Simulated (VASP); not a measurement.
# BN in VASP: a series of runs, part 2 of 2

VASP 6.6.1.

## (4) Single point, PBE+D3(BJ)

This run uses another cell than the first one.

Contents of INCAR:

```
SYSTEM = BN
  PREC = Accurate
  ENCUT = 520
  EDIFF = 1E-6
  ISMEAR = 0
  SIGMA = 0.02
  LREAL = .False.
  LASPH = .True.
  NELM = 120
  ALGO = Normal
  ISIF = 2
  LWAVE = .False.
  LCHARG = .True.
  LDIPOL = .True.
  IDIPOL = 3
  DIPOL = 0.5 0.5 0.500
  GGA = PE
  IVDW = 12
  LELF = .True.
  LVHAR = .True.
  LVACPOTAV = .True.
  NBANDS = 11
  GGA_COMPAT = .False.
  NELMDL = -8
```

Contents of KPOINTS:

```
regular mesh
0
Gamma
  12 12 1
  0 0 0
```

Contents of POSCAR:

```
BN
1.0
    2.3680000000      0.0000000000      0.0000000000
   -1.1840000000      2.0507481562      0.0000000000
    0.0000000000      0.0000000000     28.0000000000
B N
1 1
Direct
    0.3333333333      0.6666666667      0.5101964286
    0.6666666667      0.3333333333      0.4898035714
```

Potentials or basis: VASP PAW PBE potentials, release 64 (B, N).

Command:

```console
cat potpaw_PBE.64/B/POTCAR potpaw_PBE.64/N/POTCAR > POTCAR
mpirun -np 1 vasp_std > vasp.out
```

OUTCAR:

```text
SYSTEM = BN
   PREC = Accurate
   ENCUT = 520
   EDIFF = 1E-6
   ISMEAR = 0
   LREAL = .False.
   LASPH = .True.
   NELM = 120
   ISIF = 2
   GGA = PE
   IVDW = 12
   NELMDL = -8
 IVDW          = 12

 ion  position               nearest neighbor table
   1  0.333  0.667  0.510-   2 1.48   2 1.48   2 1.48
   2  0.667  0.333  0.490-   1 1.48   1 1.48   1 1.48

  LATTYP: Found a hexagonal cell.
 ALAT       =     2.3680000000
 C/A-ratio  =    11.8243243243

  Lattice vectors:

 A1 = (   2.3680000000,   0.0000000000,   0.0000000000)
 A2 = (  -1.1840000000,   2.0507481562,   0.0000000000)
 A3 = (   0.0000000000,   0.0000000000,  28.0000000000)

Analysis of symmetry for initial positions (statically):
=====================================================================
 Subroutine PRICEL returns:
 Original cell was already a primitive cell.

 Routine SETGRP: Setting up the symmetry group for a
 hexagonal supercell.

 Subroutine GETGRP returns: Found  6 space group operations
 (whereof  6 operations were pure point group operations)
 out of a pool of 24 trial point group operations.

The static configuration has the point symmetry C_3v.

[... 171 lines left out ...]
      4      -3.2971      2.00000
      5      -2.9324      0.00000
      6      -0.5731      0.00000
      7      -0.0865      0.00000
      8       0.8750      0.00000
      9       2.0467      0.00000
     10       2.6961      0.00000
     11       2.9852      0.00000
[... 239 lines left out ...]
 k-point    19 :       0.3333    0.3333    0.0000
  band No.  band energies     occupation
      1     -17.7225      2.00000
      2     -11.4416      2.00000
      3     -11.0118      2.00000
      4      -4.8242      2.00000
      5      -0.8075      0.00000
      6       4.3981      0.00000
      7       8.2989      0.00000
      8      10.7698      0.00000
      9      10.7794      0.00000
     10      11.3487      0.00000
     11      11.5621      0.00000

------------------------ aborting loop because EDIFF is reached ----------------------------------------

 Edisp (eV)   -0.16931

 E8    (eV) :    -0.0542

  FORCE on cell =-STRESS in cart. coord.  units (eV):
  Direction    XX          YY          ZZ          XY          YZ          ZX
  --------------------------------------------------------------------------------------
  -------------------------------------------------------------------------------------
  Total       5.80240     5.80240    -4.67928     0.00000    -0.00000    -0.00000
  in kB      68.37004    68.37004   -55.13626     0.00000    -0.00000    -0.00000
  external pressure =       27.20 kB  Pullay stress =        0.00 kB

 VOLUME and BASIS-vectors are now :
 -----------------------------------------------------------------------------
  energy-cutoff  :      520.00
  volume of cell :      135.97
      direct lattice vectors                 reciprocal lattice vectors
     2.368000000  0.000000000  0.000000000     0.422297297  0.243813458  0.000000000
    -1.184000000  2.050748156  0.000000000     0.000000000  0.487626917  0.000000000
     0.000000000  0.000000000 28.000000000     0.000000000  0.000000000  0.035714286

 POSITION                                       TOTAL-FORCE (eV/Angst)
 -----------------------------------------------------------------------------------
     -0.00000      1.36717     14.28550        -0.000000      0.000000     -8.171440
      1.18400      0.68358     13.71450         0.000000     -0.000000      8.171440
 -----------------------------------------------------------------------------------
    total drift:                                0.000000     -0.000000      0.000091

  FREE ENERGIE OF THE ION-ELECTRON SYSTEM (eV)
  ---------------------------------------------------
  free  energy   TOTEN  =       -15.0831763455 eV

  energy  without entropy=      -15.0831763455  energy(sigma->0) =      -15.08317635

 vacuum level on the upper side and lower side of the slab        -0.613         2.710
```

OSZICAR:

```text
N       E                     dE             d eps       ncg     rms          rms(c)
DAV:   1     0.562996034694E+02    0.56300E+02   -0.32947E+03   450   0.512E+02
DAV:   2    -0.124637129624E+02   -0.68763E+02   -0.57265E+02   673   0.107E+02
DAV:   3    -0.172865482299E+02   -0.48228E+01   -0.48155E+01   613   0.417E+01
[... 17 lines left out ...]
DAV:  21    -0.149138423888E+02   -0.14200E-04   -0.51281E-07   528   0.283E-03    0.800E-04
DAV:  22    -0.149138605779E+02   -0.18189E-04   -0.13738E-06   471   0.298E-03    0.540E-04
DAV:  23    -0.149138659722E+02   -0.53943E-05   -0.84453E-08   525   0.127E-03    0.265E-04
DAV:  24    -0.149138682401E+02   -0.22679E-05   -0.38038E-08   464   0.629E-04    0.147E-04
DAV:  25    -0.149138688511E+02   -0.61101E-06   -0.10965E-08   516   0.326E-04
   1 F= -.15083176E+02 E0= -.15083176E+02  d E =-.162218E-11
```

Wall time 43 s (1 thread of AMD EPYC 7R13 (Zen 3), shared host); peak memory 0.22 GiB.

Results:

```yaml
Free_energy: -15.0832 eV
Largest_force: 8.171 eV/Å
Band_gap_on_the_k_mesh: 0.36 eV
Dispersion_energy_per_atom: -0.085 eV
```

Forces on the atoms (eV/Å):
```
B    0.000  0.000 -8.171
N    0.000  0.000  8.171
```

## (5) Single point, PBE+D3(BJ)

This run uses another cell than the first one.

Contents of INCAR:

```
SYSTEM = BN
PREC = Accurate
ENCUT = 520
EDIFF = 1E-6
ISMEAR = 0
SIGMA = 0.02
LREAL = .False.
LASPH = .True.
NELM = 120
ALGO = Normal
ISIF = 2
LWAVE = .False.
LCHARG = .False.
LDIPOL = .True.
IDIPOL = 3
DIPOL = 0.5 0.5 0.500
GGA = PE
IVDW = 12
NBANDS = 11
GGA_COMPAT = .False.
NELMDL = -8
```

Contents of KPOINTS:

```
Automatic mesh
0
Gamma
  12 12 1
  0 0 0
```

Contents of POSCAR:

```
BN
1.0
    2.3680000000      0.0000000000      0.0000000000
   -1.1840000000      2.0507481562      0.0000000000
    0.0000000000      0.0000000000     28.0000000000
B N
1 1
Direct
    0.3333333333      0.6666666667      0.5153035714
    0.6666666667      0.3333333333      0.4846964286
```

Command:

```console
cat potpaw_PBE.64/B/POTCAR potpaw_PBE.64/N/POTCAR > POTCAR
mpirun -np 1 vasp_std > vasp.out
```

Run time: 38 s. Hardware: 1 thread of AMD EPYC 7R13 (Zen 3), shared host; peak memory 0.22 GiB.

The run converged. Its results:

```
Free energy                : -12.7004 eV
Largest force              : 7.489 eV/Å
Band gap on the k mesh     : zero (bands 4 and 5 overlap by 1.26 eV)
Dispersion energy per atom : -0.084 eV
```

Forces in eV/Å, atoms in the order of the input:
```
B    0.000  0.000 -7.489
N    0.000  0.000  7.489
```

Levels at points of the mesh, in eV from the Fermi level:
| k point | band 2 | band 3 | band 4 | band 5 | band 6 | band 7 |
| --- | --- | --- | --- | --- | --- | --- |
| (0.00, 0.00, 0.00) | -7.53 | -1.05 | 1.25 | 1.25 | 4.05 | 4.84 |
| (0.50, 0.00, 0.00) | -9.03 | -2.78 | -1.69 | 0.64 | 5.74 | 11.27 |

## (6) Overview

```csv
cell,gap on the mesh (eV),largest force (eV/Å)
"a = 2.320, b = 2.320, c = 28.000 Å, angles 90.0, 90.0, 120.0°, 2 atoms, atomic positions A",none,5.98
"a = 2.368, b = 2.368, c = 28.000 Å, angles 90.0, 90.0, 120.0°, 2 atoms, atomic positions B",3.31,3.78
"a = 2.368, b = 2.368, c = 28.000 Å, angles 90.0, 90.0, 120.0°, 2 atoms, atomic positions C",0.36,8.17
"a = 2.368, b = 2.368, c = 28.000 Å, angles 90.0, 90.0, 120.0°, 2 atoms, atomic positions D",none,7.49
```

Alike in all rows: task single point; level PBE+D3(BJ); potentials or basis VASP PAW PBE potentials, release 64 (B, N); no spin polarisation; k mesh 12 × 12 × 1; cutoff (eV) 520; smearing gaussian 0.02 eV.

Absolute energies hang on the potentials; compare differences alone.
